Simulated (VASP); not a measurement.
Here is a VASP 6.6.1 calculation.

The input INCAR:

```
PREC = Accurate
ENCUT = 520
EDIFF = 1E-6
ISMEAR = -1
SIGMA = 0.03
LREAL = F
LASPH = T
NELM = 80
ALGO = Normal
ISIF = 2
LWAVE = F
LCHARG = T
GGA = PE
LELF = T
LVHAR = T
NBANDS = 12
```

File KPOINTS:

```
regular mesh
0
Gamma
  13 13 13
```

POSCAR

```
Ta
1.0
    2.7230931525      0.0000000000      0.0000000000
    0.0000000000      2.7230931525      0.0000000000
    0.0000000000      0.0000000000      2.7230931525
Ta
1
Direct
    0.0000000000      0.0000000000      0.0000000000
```

Potentials or basis: VASP PAW PBE potentials, release 64 (Ta_pv).

Command:

```sh
$ cat potpaw_PBE.64/Ta_pv/POTCAR > POTCAR
$ mpirun -np 1 vasp_std > vasp.out
```

Predict the pressure.

3.1 GPa.

Cost: the PBE single point behind this needed 18 s of wall time on one MPI rank of AMD EPYC 7R13. The host was shared with other jobs, which can slow a run.
